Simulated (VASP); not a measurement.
# Cr (Fm-3m) in VASP: a series of runs

Runs on Cr. Level: LDA. Tasks: single point.

All numbers are computed with VASP 6.6.1; they aren't measurements. Logs are shortened: lines on timing, memory, paths and dates and some standing lists are left out, and cuts for length are marked.

## Step 1: The cell of the first run

Symmetry: Fm-3m, No. 225, cubic system. Conventional cell: a = 3.545 Å, b = 3.545 Å, c = 3.545 Å, α = 90.00°, β = 90.00°, γ = 90.00°. Cr (site symmetry m-3m) has 12 Cr at 2.51 Å within 3.3 Å.

This isn't the form of Cr at room conditions, which is bcc.

## Step 2: Single point, LDA

File INCAR:

```
SYSTEM = Cr
PREC = Accurate
ENCUT = 520
EDIFF = 1E-6
ISMEAR = -1
SIGMA = 0.1
LREAL = .FALSE.
LASPH = .TRUE.
NELM = 100
ALGO = Normal
ISIF = 2
LWAVE = .FALSE.
LCHARG = .FALSE.
GGA = CA
NBANDS = 12
```

File KPOINTS:

```
regular mesh
0
G
  25 25 25
  0 0 0
```

File POSCAR:

```
Cr
1.0
    0.0000000000      1.7726654200      1.7726654200
    1.7726654200      0.0000000000      1.7726654200
    1.7726654200      1.7726654200      0.0000000000
Cr
1
Direct
    0.0000000000      0.0000000000      0.0000000000
```

Potentials or basis: VASP PAW LDA potentials, release 64 (Cr_pv).

Launch:

```console
$ cat potpaw_LDA.64/Cr_pv/POTCAR > POTCAR
$ mpirun -np 1 vasp_std > vasp.out
```

OUTCAR:

```text
SYSTEM = Cr
   PREC = Accurate
   ENCUT = 520
   EDIFF = 1E-6
   ISMEAR = -1
   LREAL = .FALSE.
   LASPH = .TRUE.
   NELM = 100
   ISIF = 2
   GGA = CA

 ion  position               nearest neighbor table
   1  0.000  0.000  0.000-

  LATTYP: Found a face centered cubic cell.
 ALAT       =     3.5453308400

  Lattice vectors:

 A1 = (   0.0000000000,   1.7726654200,   1.7726654200)
 A2 = (   1.7726654200,   0.0000000000,   1.7726654200)
 A3 = (   1.7726654200,   1.7726654200,   0.0000000000)

Analysis of symmetry for initial positions (statically):
=====================================================================
 Subroutine PRICEL returns:
 Original cell was already a primitive cell.

 Routine SETGRP: Setting up the symmetry group for a
 face centered cubic supercell.

 Subroutine GETGRP returns: Found 48 space group operations
 (whereof 48 operations were pure point group operations)
 out of a pool of 48 trial point group operations.

The static configuration has the point symmetry O_h .

Analysis of symmetry for dynamics (positions and initial velocities):
=====================================================================
 Subroutine PRICEL returns:
 Original cell was already a primitive cell.

 Routine SETGRP: Setting up the symmetry group for a
 face centered cubic supercell.

 Subroutine GETGRP returns: Found 48 space group operations
 (whereof 48 operations were pure point group operations)
 out of a pool of 48 trial point group operations.

The dynamic configuration has the point symmetry O_h .

 Subroutine INISYM returns: Found 48 space group operations
 (whereof 48 operations are pure point group operations),
 and found     1 'primitive' translations

----------------------------------------------------------------------------------------

                                     Primitive cell

  volume of cell :      11.1406

  direct lattice vectors                    reciprocal lattice vectors
     0.000000000  1.772665420  1.772665420    -0.282061124  0.282061124  0.282061124
     1.772665420  0.000000000  1.772665420     0.282061124 -0.282061124  0.282061124
     1.772665420  1.772665420  0.000000000     0.282061124  0.282061124 -0.282061124

  length of vectors
     2.506927479  2.506927479  2.506927479     0.488544197  0.488544197  0.488544197

  position of ions in fractional coordinates (direct lattice)
     0.000000000  0.000000000  0.000000000

  ion indices of the primitive-cell ions
   primitive index   ion index
                 1           1

----------------------------------------------------------------------------------------

 KPOINTS: regular mesh

Automatic generation of k-mesh.
 Grid dimensions read from file:
 generate k-points for:   25   25   25

 Generating k-lattice:

  Cartesian coordinates                     Fractional coordinates (reciprocal lattice)
    -0.011282445  0.011282445  0.011282445     0.040000000  0.000000000  0.000000000
     0.011282445 -0.011282445  0.011282445     0.000000000  0.040000000  0.000000000
     0.011282445  0.011282445 -0.011282445     0.000000000  0.000000000  0.040000000

  Length of vectors
     0.019541768  0.019541768  0.019541768

  Shift w.r.t. Gamma in fractional coordinates (k-lattice)
     0.000000000  0.000000000  0.000000000

 Subroutine IBZKPT returns following result:
 ===========================================

 Found    455 irreducible k-points:

 Following reciprocal coordinates:
            Coordinates               Weight
  0.000000  0.000000  0.000000      1.000000
  0.040000  0.000000  0.000000      8.000000
  0.080000  0.000000  0.000000      8.000000
  0.120000  0.000000  0.000000      8.000000
  0.160000  0.000000  0.000000      8.000000
  0.200000  0.000000  0.000000      8.000000
[... 16 lines left out ...]
  0.400000  0.040000  0.000000     24.000000
  0.440000  0.040000  0.000000     24.000000
 [... further k-points ...]
   k-points           NKPTS =    455   k-points in BZ     NKDIM =    455   number of bands    NBANDS=     12
   number of dos      NEDOS =    301   number of ions     NIONS =      1
   total plane-waves  NPLWV =   8000
   dimension x,y,z NGX =    20 NGY =   20 NGZ =   20
   dimension x,y,z NGXF=    40 NGYF=   40 NGZF=   40
   ions per type =               1
   NGX,Y,Z   is equivalent  to a cutoff of  13.26, 13.26, 13.26 a.u.
   NGXF,Y,Z  is equivalent  to a cutoff of  26.53, 26.53, 26.53 a.u.
 SYSTEM =  Cr
   PREC   = accura    normal or accurate (medium, high low for compatibility)
   ISTART =      0    job   : 0-new  1-cont  2-samecut
   ICHARG =      2    charge: 1-file 2-atom 10-const
   ISPIN  =      1    spin polarized calculation?
   LNONCOLLINEAR =      F non collinear calculations
   LSORBIT =      F    spin-orbit coupling
   LASPH  =      T    aspherical Exc in radial PAW
   ENCUT  =  520.0 eV  38.22 Ry    6.18 a.u.   4.66  4.66  4.66*2*pi/ulx,y,z
   NELM   =    100;   NELMIN=  2; NELMDL= -5     # of ELM steps
   EDIFF  = 0.1E-05   stopping-criterion for ELM
   LREAL  =      F    real-space projection
   EDIFFG = 0.1E-04   stopping-criterion for IOM
   NSW    =      0    number of steps for IOM
   IBRION =     -1    ionic relax: 0-MD 1-quasi-New 2-CG
   NFREE  =      0    steps in history (QN), initial steepest desc. (CG)
   ISIF   =      2    stress and relaxation
   ISYM   =      2    0-nonsym 1-usesym 2-fastsym
   POTIM  = 0.5000    time-step for ionic-motion
   TEBEG  =    0.0;   TEEND  =   0.0 temperature during run
   PSTRESS=    0.0 pullay stress
   NELECT =      12.0000    total number of electrons
   NUPDOWN=      -1.0000    fix difference up-down
   EMIN   =  10.00;   EMAX   =-10.00  energy-range for DOS
   EFERMI =   0.00;   METHOD = LEGACY
   ISMEAR =    -1;   SIGMA  =   0.10  broadening in eV -4-tet -1-fermi 0-gaus
   EFERMI_NEDOS =   21; number of points for ismear=-14 and -15
   IALGO  =     38    algorithm
   IMIX   =      4    mixing-type and parameters
     AMIX     =   0.40;   BMIX     =  1.00
     AMIX_MAG =   1.60;   BMIX_MAG =  1.00
  volume/ion in A,a.u.               =      11.14        75.18
  Fermi-wavevector in a.u.,A,eV,Ry     =   1.678154  3.171251 38.316738  2.816201
  Thomas-Fermi vector in A             =   2.762293
   LORBIT       =      0    0 simple, 1 ext, 2 COOP (PROOUT), +10 PAW based schemes
   GGA     = CA    functional components
   LHFCALC =     F    Hartree Fock is set to
   AEXX    =    0.0000 exact exchange contribution
   IVDW    =     0    specifies the selected vdW correction
   LEPSILON=     F    determine dielectric tensor
   LRPA    =     F    only Hartree local field effects (RPA)
 non-spin polarized calculation
  energy-cutoff  :      520.00
  volume of cell :       11.14
 maximum number of plane-waves:       311
   NGX =  9   NGY =  9   NGZ =  9

 number of electron      11.9999995 magnetization

 Free energy of the ion-electron system (eV)
  ---------------------------------------------------
  ext. energy  EPLUGINS =         0.00000000
  ---------------------------------------------------
  free energy    TOTEN  =       -10.24289270 eV

  energy without entropy =      -10.18870618  energy(sigma->0) =      -10.21579944

 E-fermi :  11.0516     XC(G=0): -14.2000

 val. band max:       11.0486964105   @ k =   0.2000   0.1200   0.0400
 cond. band min:      11.0537392453   @ k =  -0.4000   0.3600   0.0000
 fundamental gap:      0.0050428348
 Fermi energy:        11.0515919592

 k-point     1 :       0.0000    0.0000    0.0000
  band No.  band energies     occupation
      1     -30.8006      2.00000
      2     -30.8006      2.00000
      3     -30.8006      2.00000
      4       3.4141      2.00000
      5      10.5645      1.98479
      6      10.5645      1.98479
      7      10.5645      1.98479
      8      12.4504      0.00000
      9      12.4504      0.00000
     10      16.8881      0.00000
     11      31.3172      0.00000
     12      37.2430      0.00000

 k-point     2 :       0.0400    0.0000    0.0000
  band No.  band energies     occupation
      1     -30.8181      2.00000
      2     -30.8027      2.00000
      3     -30.8027      2.00000
      4       3.4834      2.00000
      5      10.5299      1.98921
      6      10.5887      1.98065
      7      10.5887      1.98065
      8      12.4362      0.00000
      9      12.4362      0.00000
     10      16.8881      0.00000
     11      31.3587      0.00000
     12      36.6185      0.00000

 k-point     3 :       0.0800    0.0000    0.0000
  band No.  band energies     occupation
      1     -30.8695      2.00000
      2     -30.8091      2.00000
      3     -30.8091      2.00000
      4       3.6884      2.00000
      5      10.4319      1.99594
      6      10.6566      1.96222
      7      10.6566      1.96222
      8      12.3991      0.00000
      9      12.3991      0.00000
     10      16.8880      0.00000
     11      31.4476      0.00000
     12      35.3005      0.00000

 k-point     4 :       0.1200    0.0000    0.0000
  band No.  band energies     occupation
      1     -30.9510      2.00000
      2     -30.8191      2.00000
      3     -30.8191      2.00000
      4       4.0193      2.00000
      5      10.2874      1.99904
      6      10.7519      1.90485
      7      10.7519      1.90485
      8      12.3575      0.00000
      9      12.3575      0.00000
     10      16.8880      0.00000
     11      31.4364      0.00000
     12      33.9149      0.00000

 k-point     5 :       0.1600    0.0000    0.0000
  band No.  band energies     occupation
      1     -31.0570      2.00000
      2     -30.8323      2.00000
      3     -30.8323      2.00000
      4       4.4585      2.00000
      5      10.1232      1.99981
      6      10.8449      1.77522
      7      10.8449      1.77522
      8      12.3435      0.00000
      9      12.3435      0.00000
     10      16.8880      0.00000
     11      30.9215      0.00000
     12      32.9528      0.00000

 k-point     6 :       0.2000    0.0000    0.0000
  band No.  band energies     occupation
      1     -31.1801      2.00000
      2     -30.8477      2.00000
      3     -30.8477      2.00000
      4       4.9768      2.00000
      5       9.9761      1.99996
      6      10.8966      1.64993
      7      10.8966      1.64993
      8      12.3974      0.00000
      9      12.3974      0.00000
     10      16.8879      0.00000
     11      29.7133      0.00000
     12      32.5626      0.00000

 k-point     7 :       0.2400    0.0000    0.0000
  band No.  band energies     occupation
      1     -31.3123      2.00000
      2     -30.8643      2.00000
      3     -30.8643      2.00000
      4       5.5289      2.00000
      5       9.8952      1.99998
      6      10.8816      1.69106
      7      10.8816      1.69106
      8      12.5432      0.00000
      9      12.5432      0.00000
     10      16.8878      0.00000
     11      28.2546      0.00000
     12      32.2694      0.00000

 k-point     8 :       0.2800    0.0000    0.0000
  band No.  band energies     occupation
      1     -31.4450      2.00000
      2     -30.8812      2.00000
      3     -30.8812      2.00000
      4       6.0475      2.00000
      5       9.9440      1.99997
      6      10.8088      1.83786
      7      10.8088      1.83786
      8      12.7670      0.00000
      9      12.7670      0.00000
     10      16.8877      0.00000
     11      26.7633      0.00000
     12      31.8944      0.00000
[... 166 lines left out ...]
 k-point    20 :       0.2800    0.0400    0.0000
  band No.  band energies     occupation
      1     -31.4017      2.00000
      2     -30.8906      2.00000
      3     -30.8736      2.00000
      4       5.9346      2.00000
      5       9.8520      1.99999
      6      10.8128      1.83174
      7      10.8813      1.69170
      8      12.5540      0.00000
      9      12.8646      0.00000
     10      16.8878      0.00000
     11      27.2910      0.00000
     12      31.9956      0.00000

 k-point    21 :       0.3200    0.0400    0.0000
  band No.  band energies     occupation
      1     -31.5286      2.00000
      2     -30.9064      2.00000
      3     -30.8912      2.00000
      4       6.3867      2.00000
      5      10.0106      1.99994
      6      10.6986      1.94304
      7      10.7910      1.86242
      8      12.8500      0.00000
      9      13.1079      0.00000
     10      16.8876      0.00000
     11      25.8159      0.00000
     12      31.5844      0.00000

 k-point    22 :       0.3600    0.0400    0.0000
  band No.  band energies     occupation
      1     -31.6429      2.00000
      2     -30.9199      2.00000
      3     -30.9080      2.00000
      4       6.6922      2.00000
      5      10.3584      1.99805
      6      10.5925      1.97992
      7      10.6861      1.94960
      8      13.1739      0.00000
      9      13.3562      0.00000
     10      16.8873      0.00000
     11      24.4133      0.00000
     12      31.1619      0.00000

 k-point    23 :       0.4000    0.0400    0.0000
  band No.  band energies     occupation
      1     -31.7378      2.00000
      2     -30.9303      2.00000
      3     -30.9229      2.00000
      4       6.8525      2.00000
      5      10.4546      1.99490
      6      10.5864      1.98110
      7      10.9034      1.62964
      8      13.4942      0.00000
      9      13.5744      0.00000
     10      16.8869      0.00000
     11      23.1446      0.00000
     12      30.7870      0.00000

 k-point    24 :       0.4400    0.0400    0.0000
  band No.  band energies     occupation
      1     -31.8080      2.00000
      2     -30.9371      2.00000
      3     -30.9350      2.00000
      4       6.9178      2.00000
      5      10.3822      1.99753
      6      10.5060      1.99150
      7      11.4277      0.04546
      8      13.7333      0.00000
      9      13.7814      0.00000
     10      16.8865      0.00000
     11      22.1015      0.00000
     12      30.5011      0.00000

 [... further k-points ...]
[... 5 lines left out ...]
  --------------------------------------------------------------------------------------
  -------------------------------------------------------------------------------------
  Total        0.0062079      0.0062079      0.0062079      0.0000000      0.0000000      0.0000000
  in kB        0.8927834      0.8927834      0.8927834      0.0000000      0.0000000      0.0000000
  external PRESSURE =       0.8927834 kB  Pullay stress =       0.0000000 kB

 VOLUME and BASIS-vectors are now :
 -----------------------------------------------------------------------------
  energy-cutoff  :      520.00
  volume of cell :       11.14
      direct lattice vectors                 reciprocal lattice vectors
     0.000000000  1.772665420  1.772665420    -0.282061124  0.282061124  0.282061124
     1.772665420  0.000000000  1.772665420     0.282061124 -0.282061124  0.282061124
     1.772665420  1.772665420  0.000000000     0.282061124  0.282061124 -0.282061124

 POSITION                                       TOTAL-FORCE (eV/Angst)
 -----------------------------------------------------------------------------------
      0.00000      0.00000      0.00000        -0.000000      0.000000      0.000000
 -----------------------------------------------------------------------------------
    total drift:                                0.000000      0.000000      0.000000

  FREE ENERGIE OF THE ION-ELECTRON SYSTEM (eV)
  ---------------------------------------------------
  free  energy   TOTEN  =       -10.2428926962 eV

  energy  without entropy=      -10.1887061803  energy(sigma->0) =      -10.21579944
```

Run time: 80 s. Hardware: 1 thread of Intel Xeon 8259CL, shared host; peak memory 0.17 GiB.

Results:

```
Free energy            : -10.2429 eV
Pressure               : 0.1 GPa
Band gap on the k mesh : zero (bands 6 and 7 overlap by 3.18 eV)
```

Caveat: the run has no spin polarisation.

## Step 3: Single point, LDA (12.03 Å³/atom)

This run uses another cell than the first one, of 12.03 Å³/atom.

File INCAR:

```
SYSTEM = Cr
ALGO = Normal ; EDIFF = 1E-6
ENCUT = 520 ; GGA = CA
ISIF = 2 ; ISMEAR = -1
LASPH = .True. ; LCHARG = .False.
LREAL = .False. ; LWAVE = .False.
NBANDS = 12 ; NELM = 60
PREC = Accurate ; SIGMA = 0.1
```

File KPOINTS:

```
k-points
0
Gamma
  25 25 25
  0 0 0
```

File POSCAR:

```
Cr
1.0
    0.0000000000      1.8187291379      1.8187291379
    1.8187291379      0.0000000000      1.8187291379
    1.8187291379      1.8187291379      0.0000000000
Cr
1
Direct
    0.0000000000      0.0000000000      0.0000000000
```

Potentials or basis: VASP PAW LDA potentials, release 64 (Cr_pv).

Launch:

```console
$ cat potpaw_LDA.64/Cr_pv/POTCAR > POTCAR
$ mpirun -np 1 vasp_std > vasp.out
```

It took 83 s on 1 thread of Intel Xeon 8259CL, shared host; peak memory 0.17 GiB.

The run converged. Its results:

```
Free energy            : -10.1900 eV
Pressure               : -18.0 GPa
Band gap on the k mesh : zero (bands 6 and 7 overlap by 2.83 eV)
```

Levels at points of the mesh, in eV from the Fermi level:
```csv
k point,band 3,band 4,band 5,band 6,band 7,band 8,band 9,band 10
"(0.00, 0.00, 0.00)",-42.00,-7.39,-0.43,-0.43,-0.43,1.26,1.26,5.74
```

Caveat: the cell stands under tension; the run has no spin polarisation. Spin polarisation is off, so any magnetic state and its effect on volume and gap are missing.

## Step 4: Single point, LDA, non-collinear spin, typed start, spin-orbit coupling

File INCAR:

```
SYSTEM = Cr
ALGO     = Normal         ! electronic algorithm
EDIFF    = 1E-6           ! SCF threshold, eV
ENCUT    = 520            ! plane-wave cutoff, eV
GGA      = CA             ! functional
GGA_COMPAT= .False.      
ISIF     = 2              ! what is computed and relaxed
ISMEAR   = -1             ! smearing method
LASPH    = .True.         ! aspherical terms in the spheres
LCHARG   = .False.        ! write CHGCAR
LMAXMIX  = 4              ! l up to which the mixer works
LORBIT   = 11             ! projections on sites
LORBMOM  = .True.       
LREAL    = .False.        ! projectors in reciprocal space
LSORBIT  = .True.         ! spin-orbit coupling
LWAVE    = .False.        ! write WAVECAR
MAGMOM   = 0 0 1.5        ! initial moments
NBANDS   = 23             ! bands
NELM     = 150            ! most SCF steps
PREC     = Accurate       ! precision mode
SIGMA    = 0.05           ! smearing width, eV
```

File KPOINTS:

```
k-points
0
Gamma
  15 15 15
  0 0 0
```

File POSCAR:

```
Cr
1.0
    0.0000000000      1.7715319892      1.7715319892
    1.7715319892      0.0000000000      1.7715319892
    1.7715319892      1.7715319892      0.0000000000
Cr
1
Direct
    0.0000000000      0.0000000000      0.0000000000
```

Launch:

```console
$ cat potpaw_LDA.64/Cr_pv/POTCAR > POTCAR
$ mpirun -np 1 vasp_ncl > vasp.out
```

Wall time 3.3 min (1 thread of Intel Xeon Platinum 8259CL at 2.50GHz (Skylake/Cascade Lake), shared host); peak memory 0.27 GiB.

It converged, with:

| Quantity | Value |
| --- | --- |
| Free energy | -10.2347 eV |
| Pressure | 0.0 GPa |
| Net moment | 0.00 μB per cell |
| Valence electrons inside the program's atomic spheres | Cr 11.16 |

Moments on the atoms (μB; x, y, z):
```
Cr  0.00 0.00 0.00
```
